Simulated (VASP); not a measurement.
# Mg9Pt7O9 (an interface model) in VASP: single point with PBEsol

Aim: the single point of Mg9Pt7O9 (an interface model) with PBEsol.

Everything below comes from runs of VASP 6.6.1. Logs are shortened: lines on timing, memory, paths and dates and some standing lists are left out, and cuts for length are marked.

### 1 The cell of the first run

The cell holds layers of an interface, 25 atoms: a = 2.978 Å, b = 2.978 Å, c = 32.248 Å, α = 90.00°, β = 90.00°, γ = 90.00°.

### 2 Single point, PBEsol

Input file INCAR:

```
SYSTEM = Mg9Pt7O9
PREC     = Accurate       ! precision mode
ENCUT    = 520            ! plane-wave cutoff, eV
EDIFF    = 1E-6           ! SCF threshold, eV
ISMEAR   = 0              ! smearing method
SIGMA    = 0.1            ! smearing width, eV
LREAL    = .False.        ! projectors in reciprocal space
LASPH    = .True.         ! aspherical terms in the spheres
NELM     = 120            ! most SCF steps
ALGO     = Normal         ! electronic algorithm
ISIF     = 2              ! what is computed and relaxed
LWAVE    = .False.        ! write WAVECAR
LCHARG   = .True.         ! write CHGCAR
GGA      = PS             ! functional
LELF     = .True.         ! ELF
LVHAR    = .True.       
NBANDS   = 89             ! bands
GGA_COMPAT= .False.
```

Input file KPOINTS:

```
Automatic mesh
0
Gamma
  12 12 1
  0 0 0
```

Input file POSCAR:

```
Mg9Pt7O9
1.0
    2.9783337624      0.0000000000      0.0000000000
    0.0000000000      2.9783337624      0.0000000000
    0.0000000000      0.0000000000     32.2480000000
Mg O Pt
9 9 7
Direct
    0.0000000000      0.0000000000      0.0000000000
    0.5000000000      0.5000000000      0.0653063756
    0.0000000000      0.0000000000      0.1306127512
    0.5000000000      0.5000000000      0.1959191268
    0.0000000000      0.0000000000      0.2612255024
    0.5000000000      0.5000000000      0.3265318779
    0.0000000000      0.0000000000      0.3918382535
    0.5000000000      0.5000000000      0.4571446291
    0.0000000000      0.0000000000      0.5224510047
    0.5000000000      0.5000000000      0.0000000000
    0.0000000000      0.0000000000      0.0653063756
    0.5000000000      0.5000000000      0.1306127512
    0.0000000000      0.0000000000      0.1959191268
    0.5000000000      0.5000000000      0.2612255024
    0.0000000000      0.0000000000      0.3265318779
    0.5000000000      0.5000000000      0.3918382535
    0.0000000000      0.0000000000      0.4571446291
    0.5000000000      0.5000000000      0.5224510047
    0.5000000000      0.5000000000      0.5937732573
    0.0000000000      0.0000000000      0.6495906723
    0.5000000000      0.5000000000      0.7054080873
    0.0000000000      0.0000000000      0.7612255024
    0.5000000000      0.5000000000      0.8170429174
    0.0000000000      0.0000000000      0.8728603324
    0.5000000000      0.5000000000      0.9286777475
```

Potentials or basis: VASP PAW PBE potentials, release 64 (Mg, O, Pt).

The run is started by

```
$ cat potpaw_PBE.64/Mg/POTCAR potpaw_PBE.64/O/POTCAR potpaw_PBE.64/Pt/POTCAR > POTCAR
$ mpirun -np 1 vasp_std > vasp.out
```

OUTCAR:

```text
SYSTEM = Mg9Pt7O9
   PREC = Accurate
   ENCUT = 520
   EDIFF = 1E-6
   ISMEAR = 0
   LREAL = .False.
   LASPH = .True.
   NELM = 120
   ISIF = 2
   GGA = PS

 ion  position               nearest neighbor table
   1  0.000  0.000  0.000-  10 2.11  10 2.11  10 2.11  10 2.11  11 2.11   2 2.98   2 2.98   2 2.98
                             2 2.98  25 3.12  25 3.12  25 3.12  25 3.12
   2  0.500  0.500  0.065-  11 2.11  11 2.11  11 2.11  11 2.11  12 2.11  10 2.11   3 2.98   3 2.98
                             3 2.98   3 2.98   1 2.98   1 2.98   1 2.98   1 2.98
   3  0.000  0.000  0.131-  12 2.11  12 2.11  12 2.11  12 2.11  11 2.11  13 2.11   2 2.98   2 2.98
                             2 2.98   2 2.98   4 2.98   4 2.98   4 2.98   4 2.98
   4  0.500  0.500  0.196-  13 2.11  13 2.11  13 2.11  13 2.11  14 2.11  12 2.11   5 2.98   5 2.98
                             3 2.98   5 2.98   3 2.98   3 2.98   5 2.98   3 2.98
   5  0.000  0.000  0.261-  15 2.11  14 2.11  14 2.11  14 2.11  14 2.11  13 2.11   6 2.98   6 2.98
                             6 2.98   6 2.98   4 2.98   4 2.98   4 2.98   4 2.98
   6  0.500  0.500  0.327-  14 2.11  15 2.11  15 2.11  15 2.11  15 2.11  16 2.11   5 2.98   5 2.98
                             5 2.98   5 2.98   7 2.98   7 2.98   7 2.98   7 2.98
   7  0.000  0.000  0.392-  16 2.11  16 2.11  16 2.11  16 2.11  15 2.11  17 2.11   6 2.98   6 2.98
                             6 2.98   6 2.98   8 2.98   8 2.98   8 2.98   8 2.98
   8  0.500  0.500  0.457-  17 2.11  17 2.11  17 2.11  17 2.11  18 2.11  16 2.11   9 2.98   9 2.98
                             7 2.98   9 2.98   7 2.98   7 2.98   9 2.98   7 2.98
   9  0.000  0.000  0.522-  18 2.11  18 2.11  18 2.11  18 2.11  17 2.11   8 2.98   8 2.98   8 2.98
                             8 2.98  19 3.12  19 3.12  19 3.12  19 3.12
  10  0.500  0.500  0.000-   1 2.11   1 2.11   1 2.11   1 2.11   2 2.11  25 2.30
  11  0.000  0.000  0.065-   2 2.11   2 2.11   2 2.11   2 2.11   3 2.11   1 2.11
  12  0.500  0.500  0.131-   3 2.11   3 2.11   3 2.11   3 2.11   2 2.11   4 2.11
  13  0.000  0.000  0.196-   4 2.11   4 2.11   4 2.11   4 2.11   5 2.11   3 2.11
  14  0.500  0.500  0.261-   6 2.11   5 2.11   5 2.11   5 2.11   5 2.11   4 2.11
  15  0.000  0.000  0.327-   5 2.11   6 2.11   6 2.11   6 2.11   6 2.11   7 2.11
  16  0.500  0.500  0.392-   7 2.11   7 2.11   7 2.11   7 2.11   6 2.11   8 2.11
  17  0.000  0.000  0.457-   8 2.11   8 2.11   8 2.11   8 2.11   9 2.11   7 2.11
  18  0.500  0.500  0.522-   9 2.11   9 2.11   9 2.11   9 2.11   8 2.11  19 2.30
  19  0.500  0.500  0.594-  18 2.30  20 2.77  20 2.77  20 2.77  20 2.77   9 3.12   9 3.12   9 3.12
                             9 3.12
  20  0.000  0.000  0.650-  19 2.77  21 2.77  19 2.77  21 2.77  19 2.77  21 2.77  19 2.77  21 2.77
[... 9 lines left out ...]
  25  0.500  0.500  0.929-  10 2.30  24 2.77  24 2.77  24 2.77  24 2.77   1 3.12   1 3.12   1 3.12
                             1 3.12

  LATTYP: Found a simple tetragonal cell.
 ALAT       =     2.9783337624
 C/A-ratio  =    10.8275306170

  Lattice vectors:

 A1 = (   2.9783337624,   0.0000000000,   0.0000000000)
 A2 = (   0.0000000000,   2.9783337624,   0.0000000000)
 A3 = (   0.0000000000,   0.0000000000,  32.2480000000)

Analysis of symmetry for initial positions (statically):
=====================================================================
 Subroutine PRICEL returns:
 Original cell was already a primitive cell.

 Routine SETGRP: Setting up the symmetry group for a
 simple tetragonal supercell.

 Subroutine GETGRP returns: Found 16 space group operations
 (whereof  8 operations were pure point group operations)
 out of a pool of 16 trial point group operations.

The static configuration has the point symmetry C_4v.
 The point group associated with its full space group is D_4h.

Analysis of symmetry for dynamics (positions and initial velocities):
=====================================================================
 Subroutine PRICEL returns:
 Original cell was already a primitive cell.

 Routine SETGRP: Setting up the symmetry group for a
 simple tetragonal supercell.

 Subroutine GETGRP returns: Found 16 space group operations
 (whereof  8 operations were pure point group operations)
 out of a pool of 16 trial point group operations.

The dynamic configuration has the point symmetry C_4v.
 The point group associated with its full space group is D_4h.

 Subroutine INISYM returns: Found 16 space group operations
 (whereof  8 operations are pure point group operations),
 and found     1 'primitive' translations

----------------------------------------------------------------------------------------

                                     Primitive cell

  volume of cell :     286.0550

  direct lattice vectors                    reciprocal lattice vectors
     2.978333762  0.000000000  0.000000000     0.335758206  0.000000000  0.000000000
[... 74 lines left out ...]
     0.000000000  0.000000000  0.031009675     0.000000000  0.000000000  1.000000000

  Length of vectors
     0.027979850  0.027979850  0.031009675

  Shift w.r.t. Gamma in fractional coordinates (k-lattice)
     0.000000000  0.000000000  0.000000000

 Subroutine IBZKPT returns following result:
 ===========================================

 Found     28 irreducible k-points:

 Following reciprocal coordinates:
            Coordinates               Weight
  0.000000  0.000000  0.000000      1.000000
  0.083333  0.000000  0.000000      4.000000
  0.166667  0.000000  0.000000      4.000000
  0.250000  0.000000  0.000000      4.000000
  0.333333  0.000000  0.000000      4.000000
  0.416667  0.000000  0.000000      4.000000
[... 16 lines left out ...]
  0.333333  0.333333  0.000000      4.000000
  0.416667  0.333333  0.000000      8.000000
 [... further k-points ...]
   k-points           NKPTS =     28   k-points in BZ     NKDIM =     28   number of bands    NBANDS=     89
   number of dos      NEDOS =    301   number of ions     NIONS =     25
   total plane-waves  NPLWV = 138240
   dimension x,y,z NGX =    24 NGY =   24 NGZ =  240
   dimension x,y,z NGXF=    48 NGYF=   48 NGZF=  480
   ions per type =               9   9   7
   NGX,Y,Z   is equivalent  to a cutoff of  13.40, 13.40, 12.37 a.u.
   NGXF,Y,Z  is equivalent  to a cutoff of  26.79, 26.79, 24.75 a.u.
 SYSTEM =  Mg9Pt7O9
   PREC   = accura    normal or accurate (medium, high low for compatibility)
   ISTART =      0    job   : 0-new  1-cont  2-samecut
   ICHARG =      2    charge: 1-file 2-atom 10-const
   ISPIN  =      1    spin polarized calculation?
   LNONCOLLINEAR =      F non collinear calculations
   LSORBIT =      F    spin-orbit coupling
   LASPH  =      T    aspherical Exc in radial PAW
   ENCUT  =  520.0 eV  38.22 Ry    6.18 a.u.   5.54  5.54 59.96*2*pi/ulx,y,z
   NELM   =    120;   NELMIN=  2; NELMDL= -5     # of ELM steps
   EDIFF  = 0.1E-05   stopping-criterion for ELM
   LREAL  =      F    real-space projection
   EDIFFG = 0.1E-04   stopping-criterion for IOM
   NSW    =      0    number of steps for IOM
   IBRION =     -1    ionic relax: 0-MD 1-quasi-New 2-CG
   NFREE  =      0    steps in history (QN), initial steepest desc. (CG)
   ISIF   =      2    stress and relaxation
   ISYM   =      2    0-nonsym 1-usesym 2-fastsym
   POTIM  = 0.5000    time-step for ionic-motion
   TEBEG  =    0.0;   TEEND  =   0.0 temperature during run
   PSTRESS=    0.0 pullay stress
   NELECT =     142.0000    total number of electrons
   NUPDOWN=      -1.0000    fix difference up-down
   EMIN   =  10.00;   EMAX   =-10.00  energy-range for DOS
   EFERMI =   0.00;   METHOD = LEGACY
   ISMEAR =     0;   SIGMA  =   0.10  broadening in eV -4-tet -1-fermi 0-gaus
   EFERMI_NEDOS =   21; number of points for ismear=-14 and -15
   IALGO  =     38    algorithm
   IMIX   =      4    mixing-type and parameters
     AMIX     =   0.40;   BMIX     =  1.00
     AMIX_MAG =   1.60;   BMIX_MAG =  1.00
  volume/ion in A,a.u.               =      11.44        77.22
  Fermi-wavevector in a.u.,A,eV,Ry     =   1.296247  2.449552 22.861276  1.680256
  Thomas-Fermi vector in A             =   2.427715
   LORBIT       =      0    0 simple, 1 ext, 2 COOP (PROOUT), +10 PAW based schemes
   GGA     = PS    functional components
   LHFCALC =     F    Hartree Fock is set to
   AEXX    =    0.0000 exact exchange contribution
   IVDW    =     0    specifies the selected vdW correction
   LEPSILON=     F    determine dielectric tensor
   LRPA    =     F    only Hartree local field effects (RPA)
 non-spin polarized calculation
 Gauss-broadening in eV      SIGMA  =   0.10
  energy-cutoff  :      520.00
  volume of cell :      286.05
 maximum number of plane-waves:      7761
 NGX is ok and might be reduce to    24
   NGX = 11   NGY = 11   NGZ =119

 number of electron     141.9999976 magnetization

 Free energy of the ion-electron system (eV)
  ---------------------------------------------------
  ext. energy  EPLUGINS =         0.00000000
  ---------------------------------------------------
  free energy    TOTEN  =      -158.14153445 eV

  energy without entropy =     -158.07540275  energy(sigma->0) =     -158.10846860

 E-fermi :   7.3673     XC(G=0): -11.9806

 val. band max:        7.3577673107   @ k =   0.4167   0.3333   0.0000
 cond. band min:       7.3698454407   @ k =   0.4167   0.4167   0.0000
 fundamental gap:      0.0120781300
 Fermi energy:         7.3672946480

 k-point     1 :       0.0000    0.0000    0.0000
  band No.  band energies     occupation
      1     -12.8235      2.00000
      2     -12.7126      2.00000
      3     -12.5346      2.00000
      4     -12.3102      2.00000
      5     -12.0635      2.00000
      6     -11.8181      2.00000
[... 2053 lines left out ...]
     82      13.9761      0.00000
     83      14.1141      0.00000

 [... further k-points ...]

 [bands above 83 left out]

------------------------ aborting loop because EDIFF is reached ----------------------------------------

  FORCE on cell =-STRESS in cart. coord.  units (eV):
  Direction    XX          YY          ZZ          XY          YZ          ZX
  --------------------------------------------------------------------------------------
  -------------------------------------------------------------------------------------
  Total      -14.8679471    -14.8679471     -5.1418867      0.0000000      0.0000000      0.0000000
  in kB      -83.2745079    -83.2745079    -28.7994088      0.0000000      0.0000000      0.0000000
  external PRESSURE =     -65.1161415 kB  Pullay stress =       0.0000000 kB

 VOLUME and BASIS-vectors are now :
 -----------------------------------------------------------------------------
  energy-cutoff  :      520.00
  volume of cell :      286.05
      direct lattice vectors                 reciprocal lattice vectors
     2.978333762  0.000000000  0.000000000     0.335758206  0.000000000  0.000000000
     0.000000000  2.978333762  0.000000000     0.000000000  0.335758206  0.000000000
     0.000000000  0.000000000 32.248000000     0.000000000  0.000000000  0.031009675

 POSITION                                       TOTAL-FORCE (eV/Angst)
 -----------------------------------------------------------------------------------
      0.00000      0.00000      0.00000         0.000000      0.000000     -0.945911
      1.48917      1.48917      2.10600         0.000000     -0.000000      0.020805
      0.00000      0.00000      4.21200         0.000000      0.000000      0.002249
      1.48917      1.48917      6.31800         0.000000     -0.000000      0.000164
      0.00000      0.00000      8.42400         0.000000      0.000000     -0.000000
      1.48917      1.48917     10.53000         0.000000      0.000000     -0.000164
[... 17 lines left out ...]
      0.00000      0.00000     28.14800        -0.000000      0.000000     -0.534614
      1.48917      1.48917     29.94800        -0.000000     -0.000000     -0.203512
 -----------------------------------------------------------------------------------
    total drift:                                0.000000     -0.000000     -0.000049

  FREE ENERGIE OF THE ION-ELECTRON SYSTEM (eV)
  ---------------------------------------------------
  free  energy   TOTEN  =      -158.1415344474 eV

  energy  without entropy=     -158.0754027468  energy(sigma->0) =     -158.10846860
```

It took 78 min on 1 thread of Intel Xeon 8259CL, shared host; peak memory 0.72 GiB.

Results:

```
Free energy            : -158.1415 eV
Pressure               : -6.5 GPa
Largest force          : 0.967 eV/Å
Band gap on the k mesh : zero (bands 71 and 72 overlap by 0.73 eV)
```

Forces in eV/Å, atoms in the order of the input:
```
Mg   0.000  0.000 -0.946
Mg   0.000  0.000  0.021
Mg   0.000  0.000  0.002
Mg   0.000  0.000  0.000
Mg   0.000  0.000  0.000
Mg   0.000  0.000  0.000
Mg   0.000  0.000 -0.002
Mg   0.000  0.000 -0.021
Mg   0.000  0.000  0.946
O    0.000  0.000  0.967
O    0.000  0.000  0.016
O    0.000  0.000 -0.010
O    0.000  0.000 -0.007
O    0.000  0.000  0.000
O    0.000  0.000  0.007
O    0.000  0.000  0.010
O    0.000  0.000 -0.016
O    0.000  0.000 -0.967
Pt   0.000  0.000  0.204
Pt   0.000  0.000  0.535
Pt   0.000  0.000 -0.056
Pt   0.000  0.000  0.000
Pt   0.000  0.000  0.056
Pt   0.000  0.000 -0.535
Pt   0.000  0.000 -0.204
```

Caveat: the PAW data sets were made with another functional, which shifts forces and pressure a little; spin-orbit coupling is left out, which moves the levels of the heavy elements.
